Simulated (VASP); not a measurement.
# Li2ZnO2 in VASP: further runs, part 2 of 2

VASP 6.6.1. Earlier steps stand in the parts before.

## 3. Single point, PBE

This run uses another cell than the first one, of 8.95 Å³/atom, 0.857 times its volume.

File INCAR:

```
PREC     = Accurate       # precision mode
ENCUT    = 520            # plane-wave cutoff, eV
EDIFF    = 1E-7           # SCF threshold, eV
ISMEAR   = 0              # smearing method
SIGMA    = 0.02           # smearing width, eV
LREAL    = False          # projectors in reciprocal space
LASPH    = True           # aspherical terms in the spheres
NELM     = 60             # most SCF steps
ALGO     = Normal         # electronic algorithm
ISIF     = 2              # what is computed and relaxed
LWAVE    = False          # write WAVECAR
LCHARG   = True           # write CHGCAR
GGA      = PE             # functional
LELF     = True           # ELF
LVHAR    = True         
NBANDS   = 23             # bands
```

File KPOINTS:

```
regular mesh
0
Gamma
  12 12 6
```

File POSCAR:

```
Li2ZnO2
1.0
    3.1597202814      0.0000000000      0.0000000000
   -1.5798601407      2.7363980325      0.0000000000
    0.0000000000      0.0000000000      5.1779434802
Li Zn O
2 1 2
Direct
    0.6666666667      0.3333333333      0.6404971228
    0.3333333333      0.6666666667      0.3595028772
    0.0000000000      0.0000000000      0.0000000000
    0.6666666667      0.3333333333      0.2406659449
    0.3333333333      0.6666666667      0.7593340551
```

Potentials or basis: VASP PAW PBE potentials, release 64 (Li_sv, Zn, O).

Started as:

```
> cat potpaw_PBE.64/Li_sv/POTCAR potpaw_PBE.64/Zn/POTCAR potpaw_PBE.64/O/POTCAR > POTCAR
> mpirun -np 1 vasp_std > vasp.out
```

OUTCAR:

```text
PREC = Accurate
   ENCUT = 520
   EDIFF = 1E-7
   ISMEAR = 0
   LREAL = False
   LASPH = True
   NELM = 60
   ISIF = 2
   GGA = PE

 ion  position               nearest neighbor table
   1  0.667  0.333  0.640-   5 1.93   5 1.93   5 1.93   4 2.07   2 2.33   2 2.33   2 2.33   3 2.61
                             3 2.61   3 2.61
   2  0.333  0.667  0.360-   4 1.93   4 1.93   4 1.93   5 2.07   1 2.33   1 2.33   1 2.33   3 2.61
                             3 2.61   3 2.61
   3  0.000  0.000  0.000-   4 2.21   5 2.21   5 2.21   4 2.21   4 2.21   5 2.21   1 2.61   2 2.61
                             2 2.61   1 2.61   2 2.61   1 2.61
   4  0.667  0.333  0.241-   2 1.93   2 1.93   2 1.93   1 2.07   3 2.21   3 2.21   3 2.21
   5  0.333  0.667  0.759-   1 1.93   1 1.93   1 1.93   2 2.07   3 2.21   3 2.21   3 2.21

  LATTYP: Found a hexagonal cell.
 ALAT       =     3.1597202814
 C/A-ratio  =     1.6387347673

  Lattice vectors:

 A1 = (   3.1597202814,   0.0000000000,   0.0000000000)
 A2 = (  -1.5798601407,   2.7363980325,   0.0000000000)
 A3 = (   0.0000000000,   0.0000000000,   5.1779434802)

Analysis of symmetry for initial positions (statically):
=====================================================================
 Subroutine PRICEL returns:
 Original cell was already a primitive cell.

[... 174 lines left out ...]

 E-fermi :   2.0055     XC(G=0): -10.8271

 val. band max:        1.7387354682   @ k =   0.0000   0.0000   0.5000
 cond. band min:       4.6639707836   @ k =   0.0000   0.0000   0.0000
 fundamental gap:      2.9252353154
 Fermi energy:         2.0055049662

 k-point     1 :       0.0000    0.0000    0.0000
  band No.  band energies     occupation
      1     -41.3634      2.00000
      2     -41.2099      2.00000
      3     -14.9756      2.00000
      4     -14.2222      2.00000
      5      -3.6212      2.00000
      6      -2.9997      2.00000
[... 613 lines left out ...]
     22      15.8824      0.00000
     23      16.4297      0.00000

 [... further k-points ...]
[... 5 lines left out ...]
  --------------------------------------------------------------------------------------
  -------------------------------------------------------------------------------------
  Total        0.1220154      0.1220154      0.0677267      0.0000000     -0.0000000      0.0000000
  in kB        4.3665649      4.3665649      2.4237349      0.0000000     -0.0000000      0.0000000
  external PRESSURE =       3.7189549 kB  Pullay stress =       0.0000000 kB

 VOLUME and BASIS-vectors are now :
 -----------------------------------------------------------------------------
  energy-cutoff  :      520.00
  volume of cell :       44.77
      direct lattice vectors                 reciprocal lattice vectors
     3.159720281  0.000000000  0.000000000     0.316483711  0.182721956  0.000000000
    -1.579860141  2.736398032  0.000000000     0.000000000  0.365443911  0.000000000
     0.000000000  0.000000000  5.177943480     0.000000000  0.000000000  0.193126867

 POSITION                                       TOTAL-FORCE (eV/Angst)
 -----------------------------------------------------------------------------------
      1.57986      0.91213      3.31646        -0.000000      0.000000     -0.009241
     -0.00000      1.82427      1.86149         0.000000     -0.000000      0.009241
      0.00000      0.00000      0.00000         0.000000      0.000000      0.000000
      1.57986      0.91213      1.24615         0.000000      0.000000      0.022369
     -0.00000      1.82427      3.93179        -0.000000     -0.000000     -0.022369
 -----------------------------------------------------------------------------------
    total drift:                               -0.000000      0.000000     -0.000000

  FREE ENERGIE OF THE ION-ELECTRON SYSTEM (eV)
  ---------------------------------------------------
  free  energy   TOTEN  =       -23.0525747991 eV

  energy  without entropy=      -23.0525747991  energy(sigma->0) =      -23.05257480
```

OSZICAR:

```text
N       E                     dE             d eps       ncg     rms          rms(c)
DAV:   1     0.235133405638E+03    0.23513E+03   -0.15004E+04  4672   0.170E+03
DAV:   2    -0.946226287811E+00   -0.23608E+03   -0.21849E+03  5001   0.397E+02
DAV:   3    -0.249715400296E+02   -0.24025E+02   -0.23690E+02  6426   0.114E+02
DAV:   4    -0.271298644359E+02   -0.21583E+01   -0.21476E+01  7192   0.229E+01
DAV:   5    -0.271481634895E+02   -0.18299E-01   -0.18297E-01  5596   0.296E+00    0.113E+01
DAV:   6    -0.231034325911E+02    0.40447E+01   -0.89884E+00  7139   0.603E+01    0.658E+00
DAV:   7    -0.231061932810E+02   -0.27607E-02   -0.20530E+00  5307   0.132E+01    0.391E+00
DAV:   8    -0.230687128444E+02    0.37480E-01   -0.36238E-01  5216   0.468E+00    0.101E+00
DAV:   9    -0.230520334934E+02    0.16679E-01   -0.52245E-02  6426   0.289E+00    0.225E-01
DAV:  10    -0.230526105317E+02   -0.57704E-03   -0.19786E-02  4936   0.953E-01    0.209E-01
DAV:  11    -0.230525200336E+02    0.90498E-04   -0.18726E-03  5103   0.364E-01    0.403E-02
DAV:  12    -0.230525685787E+02   -0.48545E-04   -0.12351E-04  6310   0.176E-01    0.294E-02
DAV:  13    -0.230525749090E+02   -0.63303E-05   -0.43348E-05  5056   0.120E-01    0.392E-03
DAV:  14    -0.230525748314E+02    0.77637E-07   -0.57490E-06  5535   0.231E-02    0.175E-03
DAV:  15    -0.230525747991E+02    0.32230E-07   -0.67848E-07  4866   0.107E-02
   1 F= -.23052575E+02 E0= -.23052575E+02  d E =-.140988E-81
```

stdout:

```text
POSCAR found type information on POSCAR LiZnO
 POSCAR found :  3 types and       5 ions
 scaLAPACK will be used
 LDA part: xc-table for (Slater+PW92), standard interpolation
 POSCAR, INCAR and KPOINTS ok, starting setup
 FFT: planning ... GRIDC
 FFT: planning ... GRID_SOFT
 FFT: planning ... GRID
 WAVECAR not read
 entering main loop
```

It took 83 s on 1 thread of Oxide Virtual Turin-like, shared host; peak memory 0.19 GiB.

Results:

```yaml
Free_energy: -23.0526 eV
Largest_force: 0.022 eV/Å
Band_gap_on_the_k_mesh: 2.93 eV, indirect (least direct gap 3.13 eV)
```

Forces on the atoms (eV/Å):
```
Li   0.000  0.000 -0.009
Li   0.000  0.000  0.009
Zn   0.000  0.000  0.000
O    0.000  0.000  0.022
O    0.000  0.000 -0.022
```

Caveat: the cutoff is under 1.25 times the usual one of these potentials, so pressure, stress and relaxed cells hold a basis-set (Pulay) error. A hybrid or GW would open this gap; PBE tends to underestimate it.

## 4. Single point, PBE, collinear spin, ferromagnetic start

File INCAR:

```
ALGO = Normal
EDIFF = 1E-7
ENCUT = 520
GGA = PE
ISIF = 2
ISMEAR = 0
ISPIN = 2
LASPH = True
LCHARG = False
LORBIT = 11
LREAL = False
LWAVE = False
MAGMOM = 0 0 0 1 1
NBANDS = 27
NELM = 150
PREC = Accurate
SIGMA = 0.1
```

File KPOINTS:

```
k-points
0
Gamma
  6 6 4
```

File POSCAR:

```
Li2ZnO2
1.0
    3.2486724700      0.0000000000      0.0000000000
   -1.6243362400      2.8134328900      0.0000000000
    0.0000000000      0.0000000000      5.7148955400
Li Zn O
2 1 2
Direct
    0.6666666700      0.3333333300      0.7115232900
    0.3333333300      0.6666666700      0.2884767100
    0.0000000000      0.0000000000      0.0000000000
    0.6666666700      0.3333333300      0.3743899500
    0.3333333300      0.6666666700      0.6256100500
```

Started as:

```
> cat potpaw_PBE.64/Li_sv/POTCAR potpaw_PBE.64/Zn/POTCAR potpaw_PBE.64/O/POTCAR > POTCAR
> mpirun -np 1 vasp_std > vasp.out
```

It took 76 s on 1 thread of Oxide Virtual Turin-like, shared host; peak memory 0.18 GiB.

Results (log left out):

```yaml
Free_energy: -17.2960 eV
Largest_force: 3.909 eV/Å
Net_moment: -0.19 μB per cell
Site_moments: Li +0.00; Zn +0.01; O -0.09 μB
Valence_electrons_inside_the_program's_atomic_spheres: Li 2.13; Zn 10.59; O 4.84
```

Forces in eV/Å, atoms in the order of the input:
```
Li   0.000  0.000 -1.960
Li   0.000  0.000  1.960
Zn   0.000  0.000  0.000
O    0.000  0.000 -3.909
O    0.000  0.000  3.909
```

Levels at points of the mesh, in eV from the Fermi level:
Spin up:
```
           k point  band 11  band 12  band 13  band 14  band 15  band 16  band 17  band 18  band 19  band 20
(0.00, 0.00, 0.00)    -1.38    -1.38    -1.22    -0.91    -0.07    -0.07     4.64     9.81    10.45    10.45
(0.50, 0.00, 0.00)    -3.20    -2.28    -2.03    -1.31    -0.08     1.19     1.85     5.65     7.49     9.29
(0.00, 0.00, 0.50)    -2.98    -1.39    -1.39    -0.05    -0.05     0.51     4.06    10.48    10.48    11.81
(0.50, 0.00, 0.50)    -3.42    -2.17    -1.43    -0.76    -0.23     0.64     0.96     6.21     7.57     9.68
```
Spin down:
```csv
k point,band 12,band 13,band 14,band 15,band 16,band 17,band 18,band 19
"(0.00, 0.00, 0.00)",-1.51,-1.37,-1.05,-0.22,-0.22,4.60,9.78,10.46
"(0.50, 0.00, 0.00)",-2.40,-2.12,-1.39,-0.22,1.09,1.77,5.64,7.51
"(0.00, 0.00, 0.50)",-1.53,-1.53,-0.20,-0.20,0.34,4.04,10.50,10.50
"(0.50, 0.00, 0.50)",-2.30,-1.53,-0.86,-0.37,0.55,0.93,6.18,7.58
```

Caveat: the k points lie up to 0.37 Å⁻¹ apart; the cutoff is under 1.25 times the usual one of these potentials, so pressure, stress and relaxed cells hold a basis-set (Pulay) error; forces of over 1 eV/Å act on the atoms, so gaps and moduli don't describe the material at rest.

## 5. Single point, PBE

File INCAR:

```
ALGO = Normal
EDIFF = 1E-7
ENCUT = 520
GGA = PE
ISIF = 2
ISMEAR = 0
LASPH = T
LCHARG = F
LREAL = F
LWAVE = F
NBANDS = 41
NELM = 60
PREC = Accurate
SIGMA = 0.1
```

File KPOINTS:

```
k-points
0
Gamma
  4 4 4
```

File POSCAR:

```
Li2ZnO2
1.0
   -3.1597202814      0.0000000000      0.0000000000
    0.0000000000      0.0000000000     -5.1779434802
    0.0000000000     -5.4727960650      0.0000000000
Li Zn O
4 2 4
Direct
    0.5000000000      0.3595028772      0.8333333333
    1.0000000000      0.3595028772      0.3333333333
    1.0000000000      0.6404971228      0.6666666667
    0.5000000000      0.6404971228      0.1666666667
    1.0000000000      0.0000000000      1.0000000000
    0.5000000000      0.0000000000      0.5000000000
    0.5000000000      0.7593340551      0.8333333333
    1.0000000000      0.7593340551      0.3333333333
    1.0000000000      0.2406659449      0.6666666667
    0.5000000000      0.2406659449      0.1666666667
```

Started as:

```
> cat potpaw_PBE.64/Li_sv/POTCAR potpaw_PBE.64/Zn/POTCAR potpaw_PBE.64/O/POTCAR > POTCAR
> mpirun -np 1 vasp_std > vasp.out
```

It took 90 s on 1 thread of Oxide Virtual Turin-like, shared host; peak memory 0.21 GiB.

It converged, with:

| Item | Value |
| --- | --- |
| Free energy | -46.1009 eV |
| Largest force | 0.025 eV/Å |
| Band gap on the k mesh | 2.92 eV |

Forces on the atoms (eV/Å):
```
Li   0.000  0.004 -0.007
Li   0.000  0.004 -0.007
Li   0.000 -0.004  0.007
Li   0.000 -0.004  0.007
Zn   0.000  0.000  0.000
Zn   0.000  0.000  0.000
O    0.000  0.006  0.025
O    0.000  0.006  0.025
O    0.000 -0.006 -0.025
O    0.000 -0.006 -0.025
```

Levels at points of the mesh, in eV from the valence-band top:
```tsv
k point	band 26	band 27	band 28	band 29	band 30	band 31	band 32	band 33	band 34	band 35
(0.00, 0.00, 0.00)	-0.58	-0.42	-0.20	-0.20	-0.19	2.92	6.66	7.18	7.54	7.60
(0.50, 0.00, 0.00)	-1.49	-0.69	-0.69	-0.49	-0.49	6.46	6.46	7.70	7.70	9.29
(0.00, 0.50, 0.00)	-0.77	-0.60	-0.59	0.00	0.00	4.38	5.57	6.03	6.33	9.07
(0.50, 0.50, 0.00)	-1.84	-0.56	-0.56	-0.28	-0.28	6.25	6.25	7.34	7.34	8.76
(0.00, 0.00, 0.50)	-1.29	-0.29	-0.29	-0.16	-0.16	4.72	4.72	8.26	8.26	8.96
(0.50, 0.00, 0.50)	-1.95	-0.59	-0.59	-0.19	-0.19	6.66	6.66	7.54	7.54	7.60
(0.00, 0.50, 0.50)	-1.09	-0.85	-0.85	-0.38	-0.38	5.05	5.05	6.78	6.78	9.64
(0.50, 0.50, 0.50)	-1.43	-0.60	-0.60	-0.59	-0.59	5.57	5.57	6.33	6.33	9.89
```

Caveat: the k points lie up to 0.50 Å⁻¹ apart; the cutoff is under 1.25 times the usual one of these potentials, so pressure, stress and relaxed cells hold a basis-set (Pulay) error. A k mesh can miss the band edges.

## 6. Single point, PBE

File INCAR:

```
SYSTEM = Li2ZnO2
  ALGO = Normal
  EDIFF = 1E-7
  ENCUT = 520
  GGA = PE
  ISIF = 2
  ISMEAR = 0
  LASPH = .TRUE.
  LCHARG = .FALSE.
  LREAL = .FALSE.
  LWAVE = .FALSE.
  NBANDS = 41
  NELM = 60
  PREC = Accurate
  SIGMA = 0.1
```

File KPOINTS:

```
k-points
0
G
  4 4 4
  0 0 0
```

File POSCAR:

```
Li2ZnO2
1.0
   -3.1598922118      0.0036293949      0.0029602285
    0.0049231044      0.0008892373     -5.1761510499
    0.0062996319     -5.4711088074      0.0007972012
Li Zn O
4 2 4
Direct
    0.4998916589      0.3595099741      0.8333413314
    0.9999734567      0.3595470097      0.3332676677
    1.0000375456      0.6405080780      0.6667072347
    0.5000567711      0.6404490058      0.1666578172
    0.9999632392     -0.0000505059      1.0000384778
    0.5001340895      0.0000604089      0.4999953957
    0.5009192072      0.7592729672      0.8332333360
    1.0009925749      0.7591452322      0.3332247812
    0.9989636668      0.2408033700      0.6667464616
    0.4990677903      0.2407544601      0.1667874969
```

Potentials or basis: VASP PAW PBE potentials, release 64 (Li_sv, Zn, O).

Started as:

```
> cat potpaw_PBE.64/Li_sv/POTCAR potpaw_PBE.64/Zn/POTCAR potpaw_PBE.64/O/POTCAR > POTCAR
> mpirun -np 1 vasp_std > vasp.out
```

Run time: 2.1 min. Hardware: 1 thread of Oxide Virtual Turin-like, shared host; peak memory 0.22 GiB.

The run converged. Its results:

```yaml
Free_energy: -46.1008 eV
Largest_force: 0.020 eV/Å
Band_gap_on_the_k_mesh: 2.92 eV
```

Forces in eV/Å, atoms in the order of the input:
```
Li   0.000  0.004 -0.009
Li   0.000  0.001 -0.009
Li   0.000 -0.001  0.010
Li   0.000 -0.004  0.008
Zn   0.000  0.001 -0.001
Zn   0.001  0.000  0.001
O    0.000  0.003  0.020
O    0.001  0.004  0.016
O   -0.002 -0.004 -0.018
O    0.000 -0.002 -0.019
```

Levels at points of the mesh, in eV from the valence-band top:
| k point | band 28 | band 29 | band 30 | band 31 | band 32 | band 33 |
| --- | --- | --- | --- | --- | --- | --- |
| (0.00, 0.00, 0.00) | -0.22 | -0.20 | -0.20 | 2.92 | 6.65 | 7.18 |
| (0.50, 0.00, 0.00) | -0.70 | -0.50 | -0.50 | 6.45 | 6.45 | 7.70 |
| (0.00, 0.50, 0.00) | -0.59 | -0.02 | 0.00 | 4.38 | 5.57 | 6.03 |
| (0.50, 0.50, 0.00) | -0.57 | -0.29 | -0.29 | 6.24 | 6.24 | 7.34 |
| (0.00, 0.00, 0.50) | -0.29 | -0.17 | -0.17 | 4.71 | 4.71 | 8.26 |
| (0.50, 0.00, 0.50) | -0.59 | -0.21 | -0.19 | 6.65 | 6.65 | 7.53 |
| (0.00, 0.50, 0.50) | -0.86 | -0.39 | -0.39 | 5.04 | 5.04 | 6.78 |
| (0.50, 0.50, 0.50) | -0.60 | -0.59 | -0.59 | 5.56 | 5.57 | 6.32 |

Caveat: the k points lie up to 0.50 Å⁻¹ apart; the cutoff is under 1.25 times the usual one of these potentials, so pressure, stress and relaxed cells hold a basis-set (Pulay) error.

## 7. The runs side by side

| task | spin | cell | k mesh | cutoff (eV) | smearing | gap on the mesh (eV) | largest force (eV/Å) |
| --- | --- | --- | --- | --- | --- | --- | --- |
| relaxation of cell and atoms | off | relaxed from a = 3.249, b = 3.249, c = 5.715 Å, angles 90.0, 90.0, 120.0°, 5 atoms | 6 × 6 × 4 | 600 | gaussian 0.1 eV | 2.93 | 0.01 |
| single point | off | a = 3.160, b = 3.160, c = 5.178 Å, angles 90.0, 90.0, 120.0°, 5 atoms | 12 × 12 × 6 | 520 | gaussian 0.02 eV | 2.93 | 0.02 |
| single point | collinear, ferromagnetic start | a = 3.249, b = 3.249, c = 5.715 Å, angles 90.0, 90.0, 120.0°, 5 atoms | 6 × 6 × 4 | 520 | gaussian 0.1 eV | none | 3.91 |
| single point | off | a = 3.160, b = 5.178, c = 5.473 Å, 10 atoms | 4 × 4 × 4 | 520 | gaussian 0.1 eV | 2.92 | 0.03 |
| single point | off | a = 3.160, b = 5.176, c = 5.471 Å, angles 90.0, 90.1, 90.1°, 10 atoms | 4 × 4 × 4 | 520 | gaussian 0.1 eV | 2.92 | 0.02 |

Alike in all rows: level PBE; potentials or basis VASP PAW PBE potentials, release 64 (Li_sv, Zn, O).

Caveats: some runs use coarse meshes; the cutoff is under 1.25 times the usual one of these potentials, so pressure, stress and relaxed cells hold a basis-set (Pulay) error; forces of over 1 eV/Å act on the atoms, so gaps and moduli don't describe the material at rest (some runs).

Total energies depend on the potentials used, so only differences within one code and one set of settings carry meaning.
